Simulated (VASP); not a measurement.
# Na3Rh (P3m1) in VASP: single point with PBE

Aim: the single point of Na3Rh with PBE.

All numbers are computed with VASP 6.6.1; they aren't measurements. Logs are shortened: lines on timing, memory, paths and dates and some standing lists are left out, and cuts for length are marked.

### 1 The cell of the first run

It takes space group P3m1 (No. 156, trigonal). The conventional cell has a = 4.711 Å, b = 4.711 Å, c = 5.940 Å, α = 90.00°, β = 90.00°, γ = 120.00°. Na (site symmetry m) has 4 Na at 2.26 to 2.45 Å within 3.0 Å. Within 4.1 Å of Rh (site symmetry 3m) lie 6 Na at 3.12 to 3.46 Å.

### 2 Single point, PBE

INCAR

```
PREC = Accurate ; ENCUT = 520
EDIFF = 1E-6 ; ISMEAR = 0
SIGMA = 0.1 ; LREAL = F
LASPH = T ; NELM = 60
ALGO = Fast ; ISIF = 2
LWAVE = F ; LCHARG = T
GGA = PE ; LELF = T
LVHAR = T ; NBANDS = 26
```

KPOINTS

```
Automatic mesh
0
Gamma
  6 6 4
```

POSCAR

```
Na3Rh
1.0
    4.7111332500      0.0000000000      0.0000000000
   -2.3555666300      4.0799610800      0.0000000000
    0.0000000000      0.0000000000      5.9399716000
Na Rh
3 1
Direct
    0.1600441300      0.8399558700      0.4564600400
    0.1600441300      0.3200882700      0.4564600400
    0.6799117300      0.8399558700      0.4564600400
    0.3333333300      0.6666666700      0.9250780800
```

Potentials or basis: VASP PAW PBE potentials, release 64 (Na_pv, Rh_pv).

Launch:

```
> cat potpaw_PBE.64/Na_pv/POTCAR potpaw_PBE.64/Rh_pv/POTCAR > POTCAR
> mpirun -np 1 vasp_std > vasp.out
```

OUTCAR:

```text
PREC = Accurate
   ENCUT = 520
   EDIFF = 1E-6
   ISMEAR = 0
   LREAL = F
   LASPH = T
   NELM = 60
   ISIF = 2
   GGA = PE

 ion  position               nearest neighbor table
   1  0.160  0.840  0.456-   3 2.26   2 2.26   3 2.45   2 2.45
   2  0.160  0.320  0.456-   3 2.26   1 2.26   3 2.45   1 2.45
   3  0.680  0.840  0.456-   1 2.26   2 2.26   1 2.45   2 2.45
   4  0.333  0.667  0.925-

  LATTYP: Found a hexagonal cell.
 ALAT       =     4.7111332500
 C/A-ratio  =     1.2608371033

  Lattice vectors:

 A1 = (   4.7111332500,   0.0000000000,   0.0000000000)
 A2 = (  -2.3555666300,   4.0799610800,   0.0000000000)
 A3 = (   0.0000000000,   0.0000000000,   5.9399716000)

Analysis of symmetry for initial positions (statically):
=====================================================================
 Subroutine PRICEL returns:
 Original cell was already a primitive cell.

 Routine SETGRP: Setting up the symmetry group for a
 hexagonal supercell.

 Subroutine GETGRP returns: Found  6 space group operations
 (whereof  6 operations were pure point group operations)
 out of a pool of 24 trial point group operations.

The static configuration has the point symmetry C_3v.

Analysis of symmetry for dynamics (positions and initial velocities):
=====================================================================
 Subroutine PRICEL returns:
 Original cell was already a primitive cell.

 Routine SETGRP: Setting up the symmetry group for a
 hexagonal supercell.

 Subroutine GETGRP returns: Found  6 space group operations
 (whereof  6 operations were pure point group operations)
 out of a pool of 24 trial point group operations.

The dynamic configuration has the point symmetry C_3v.

 Subroutine INISYM returns: Found  6 space group operations
 (whereof  6 operations are pure point group operations),
 and found     1 'primitive' translations

----------------------------------------------------------------------------------------

                                     Primitive cell

  volume of cell :     114.1736

  direct lattice vectors                    reciprocal lattice vectors
     4.711133250  0.000000000  0.000000000     0.212263153  0.122550189  0.000000000
    -2.355566630  4.079961080  0.000000000     0.000000000  0.245100377  0.000000000
     0.000000000  0.000000000  5.939971600     0.000000000  0.000000000  0.168350973

  length of vectors
     4.711133250  4.711133257  5.939971600     0.245100378  0.245100377  0.168350973

  position of ions in fractional coordinates (direct lattice)
     0.160044130  0.839955870  0.456460040
     0.160044130  0.320088270  0.456460040
     0.679911730  0.839955870  0.456460040
     0.333333330  0.666666670  0.925078080

  ion indices of the primitive-cell ions
   primitive index   ion index
                 1           1
                 2           2
                 3           3
                 4           4

----------------------------------------------------------------------------------------

 KPOINTS: Automatic mesh

Automatic generation of k-mesh.
 Grid dimensions read from file:
 generate k-points for:    6    6    4

 Generating k-lattice:

  Cartesian coordinates                     Fractional coordinates (reciprocal lattice)
     0.035377192  0.020425031  0.000000000     0.166666667  0.000000000  0.000000000
     0.000000000  0.040850063  0.000000000     0.000000000  0.166666667  0.000000000
     0.000000000  0.000000000  0.042087743     0.000000000  0.000000000  0.250000000

  Length of vectors
     0.040850063  0.040850063  0.042087743

  Shift w.r.t. Gamma in fractional coordinates (k-lattice)
     0.000000000  0.000000000  0.000000000

 Subroutine IBZKPT returns following result:
 ===========================================

 Found     24 irreducible k-points:

 Following reciprocal coordinates:
            Coordinates               Weight
  0.000000  0.000000  0.000000      1.000000
  0.166667  0.000000  0.000000      6.000000
  0.333333  0.000000  0.000000      6.000000
  0.500000  0.000000  0.000000      3.000000
  0.166667  0.166667  0.000000      6.000000
  0.333333  0.166667  0.000000     12.000000
[... 16 lines left out ...]
  0.333333  0.166667  0.500000     12.000000
  0.333333  0.333333  0.500000      2.000000
   k-points           NKPTS =     24   k-points in BZ     NKDIM =     24   number of bands    NBANDS=     26
   number of dos      NEDOS =    301   number of ions     NIONS =      4
   total plane-waves  NPLWV =  62208
   dimension x,y,z NGX =    36 NGY =   36 NGZ =   48
   dimension x,y,z NGXF=    72 NGYF=   72 NGZF=   96
   ions per type =               3   1
   NGX,Y,Z   is equivalent  to a cutoff of  12.70, 12.70, 13.43 a.u.
   NGXF,Y,Z  is equivalent  to a cutoff of  25.41, 25.41, 26.87 a.u.
 SYSTEM =  unknown system
   PREC   = accura    normal or accurate (medium, high low for compatibility)
   ISTART =      0    job   : 0-new  1-cont  2-samecut
   ICHARG =      2    charge: 1-file 2-atom 10-const
   ISPIN  =      1    spin polarized calculation?
   LNONCOLLINEAR =      F non collinear calculations
   LSORBIT =      F    spin-orbit coupling
   LASPH  =      T    aspherical Exc in radial PAW
   ENCUT  =  520.0 eV  38.22 Ry    6.18 a.u.   8.76  8.76 11.04*2*pi/ulx,y,z
   NELM   =     60;   NELMIN=  2; NELMDL= -5     # of ELM steps
   EDIFF  = 0.1E-05   stopping-criterion for ELM
   LREAL  =      F    real-space projection
   EDIFFG = 0.1E-04   stopping-criterion for IOM
   NSW    =      0    number of steps for IOM
   IBRION =     -1    ionic relax: 0-MD 1-quasi-New 2-CG
   NFREE  =      0    steps in history (QN), initial steepest desc. (CG)
   ISIF   =      2    stress and relaxation
   ISYM   =      2    0-nonsym 1-usesym 2-fastsym
   POTIM  = 0.5000    time-step for ionic-motion
   TEBEG  =    0.0;   TEEND  =   0.0 temperature during run
   PSTRESS=    0.0 pullay stress
   NELECT =      36.0000    total number of electrons
   NUPDOWN=      -1.0000    fix difference up-down
   EMIN   =  10.00;   EMAX   =-10.00  energy-range for DOS
   EFERMI =   0.00;   METHOD = LEGACY
   ISMEAR =     0;   SIGMA  =   0.10  broadening in eV -4-tet -1-fermi 0-gaus
   EFERMI_NEDOS =   21; number of points for ismear=-14 and -15
   IALGO  =     68    algorithm
   IMIX   =      4    mixing-type and parameters
     AMIX     =   0.40;   BMIX     =  1.00
     AMIX_MAG =   1.60;   BMIX_MAG =  1.00
  volume/ion in A,a.u.               =      28.54       192.62
  Fermi-wavevector in a.u.,A,eV,Ry     =   1.114261  2.105649 16.892700  1.241578
  Thomas-Fermi vector in A             =   2.250855
   LORBIT       =      0    0 simple, 1 ext, 2 COOP (PROOUT), +10 PAW based schemes
   GGA     = PE    functional components
   LHFCALC =     F    Hartree Fock is set to
   AEXX    =    0.0000 exact exchange contribution
   IVDW    =     0    specifies the selected vdW correction
   LEPSILON=     F    determine dielectric tensor
   LRPA    =     F    only Hartree local field effects (RPA)
 non-spin polarized calculation
 RMM-DIIS sequential band-by-band and
 Gauss-broadening in eV      SIGMA  =   0.10
  energy-cutoff  :      520.00
  volume of cell :      114.17
 maximum number of plane-waves:      3100
 NGX is ok and might be reduce to    36
   NGX = 17   NGY = 17   NGZ = 23

 number of electron      35.9999987 magnetization

 Free energy of the ion-electron system (eV)
  ---------------------------------------------------
  ext. energy  EPLUGINS =         0.00000000
  ---------------------------------------------------
  free energy    TOTEN  =        -4.15556329 eV

  energy without entropy =       -4.12902062  energy(sigma->0) =       -4.14229195

 E-fermi :   1.2282     XC(G=0):  -7.6710

 val. band max:        1.2111040853   @ k =   0.3333   0.1667   0.0000
 cond. band min:       1.2356956055   @ k =  -0.1667   0.5000   0.2500
 fundamental gap:      0.0245915202
 Fermi energy:         1.2282472086

 k-point     1 :       0.0000    0.0000    0.0000
  band No.  band energies     occupation
      1     -43.3051      2.00000
      2     -43.2182      2.00000
      3     -43.2182      2.00000
      4     -26.0305      2.00000
      5     -25.3950      2.00000
      6     -25.3950      2.00000
[... 18 lines left out ...]
     25       7.5134      0.00000
     26       7.5155      0.00000

 k-point     2 :       0.1667    0.0000    0.0000
  band No.  band energies     occupation
      1     -43.3051      2.00000
      2     -43.2183      2.00000
      3     -43.2182      2.00000
      4     -25.9729      2.00000
      5     -25.3902      2.00000
      6     -25.3537      2.00000
[... 18 lines left out ...]
     25       7.8833      0.00000
     26       8.5408      0.00000

 k-point     3 :       0.3333    0.0000    0.0000
  band No.  band energies     occupation
      1     -43.3051      2.00000
      2     -43.2185      2.00000
      3     -43.2183      2.00000
      4     -25.8371      2.00000
      5     -25.3662      2.00000
      6     -25.2453      2.00000
[... 18 lines left out ...]
     25       7.0802      0.00000
     26       8.2429      0.00000

 k-point     4 :       0.5000    0.0000    0.0000
  band No.  band energies     occupation
      1     -43.3051      2.00000
      2     -43.2185      2.00000
      3     -43.2183      2.00000
      4     -25.7539      2.00000
      5     -25.3245      2.00000
      6     -25.1521      2.00000
[... 18 lines left out ...]
     25       5.8701      0.00000
     26       7.9869      0.00000
[... 496 lines left out ...]
      1     -43.3051      2.00000
      2     -43.2184      2.00000
      3     -43.2183      2.00000
      4     -25.8721      2.00000
      5     -25.3842      2.00000
      6     -25.2746      2.00000
[... 18 lines left out ...]
     25       8.1254      0.00000
     26       8.5317      0.00000

 k-point    23 :       0.3333    0.1667    0.5000
  band No.  band energies     occupation
      1     -43.3051      2.00000
      2     -43.2185      2.00000
      3     -43.2183      2.00000
      4     -25.7382      2.00000
      5     -25.3679      2.00000
      6     -25.1984      2.00000
[... 18 lines left out ...]
     25       8.9106      0.00000
     26       9.2732      0.00000

 k-point    24 :       0.3333    0.3333    0.5000
  band No.  band energies     occupation
      1     -43.3051      2.00000
      2     -43.2185      2.00000
      3     -43.2184      2.00000
      4     -25.6529      2.00000
      5     -25.4073      2.00000
      6     -25.2431      2.00000
[... 18 lines left out ...]
     25       8.9282      0.00000
     26       9.8008      0.00000

------------------------ aborting loop because EDIFF is reached ----------------------------------------

  FORCE on cell =-STRESS in cart. coord.  units (eV):
  Direction    XX          YY          ZZ          XY          YZ          ZX
  --------------------------------------------------------------------------------------
  -------------------------------------------------------------------------------------
  Total        8.1335123      8.1335123     -7.4613547     -0.0000000      0.0000000      0.0000000
  in kB      114.1360753    114.1360756   -104.7038111     -0.0000001      0.0000000      0.0000000
  external PRESSURE =      41.1894466 kB  Pullay stress =       0.0000000 kB

 VOLUME and BASIS-vectors are now :
 -----------------------------------------------------------------------------
  energy-cutoff  :      520.00
  volume of cell :      114.17
      direct lattice vectors                 reciprocal lattice vectors
     4.711133250  0.000000000  0.000000000     0.212263153  0.122550189  0.000000000
    -2.355566630  4.079961080  0.000000000     0.000000000  0.245100377  0.000000000
     0.000000000  0.000000000  5.939971600     0.000000000  0.000000000  0.168350973

 POSITION                                       TOTAL-FORCE (eV/Angst)
 -----------------------------------------------------------------------------------
     -1.22458      3.42699      2.71136         0.801485     -0.462738      0.010833
     -0.00000      1.30595      2.71136        -0.000000      0.925475      0.010833
      1.22458      3.42699      2.71136        -0.801485     -0.462738      0.010833
     -0.00000      2.71997      5.49494        -0.000000      0.000000     -0.032500
 -----------------------------------------------------------------------------------
    total drift:                                0.000050     -0.000029     -0.001916

  FREE ENERGIE OF THE ION-ELECTRON SYSTEM (eV)
  ---------------------------------------------------
  free  energy   TOTEN  =        -4.1555632889 eV

  energy  without entropy=       -4.1290206172  energy(sigma->0) =       -4.14229195
```

Run time: 86 s. Hardware: 1 thread of AMD EPYC 7R43 (Zen 3), shared host; peak memory 0.22 GiB.

What came out:

| Item | Value |
| --- | --- |
| Free energy | -4.1556 eV |
| Pressure | 4.1 GPa |
| Largest force | 0.926 eV/Å |
| Band gap on the k mesh | zero (band 18 reaches 1.54 eV, above the bottom of band 19 at 0.96 eV) |

Forces on the atoms (eV/Å):
```
Na   0.801 -0.463  0.011
Na   0.000  0.925  0.011
Na  -0.801 -0.463  0.011
Rh   0.000  0.000 -0.033
```

Levels at points of the mesh, in eV from the Fermi level:
| k point | band 16 | band 17 | band 18 | band 19 | band 20 | band 21 |
| --- | --- | --- | --- | --- | --- | --- |
| (0.00, 0.00, 0.00) | -0.34 | -0.27 | -0.27 | 0.72 | 1.56 | 4.91 |
| (0.50, 0.00, 0.00) | -0.54 | -0.39 | -0.04 | 0.25 | 2.37 | 2.89 |
| (0.00, 0.00, 0.50) | -0.37 | -0.37 | -0.27 | -0.27 | 4.55 | 5.02 |
| (0.50, 0.00, 0.50) | -0.50 | -0.45 | -0.04 | 0.62 | 0.74 | 1.13 |
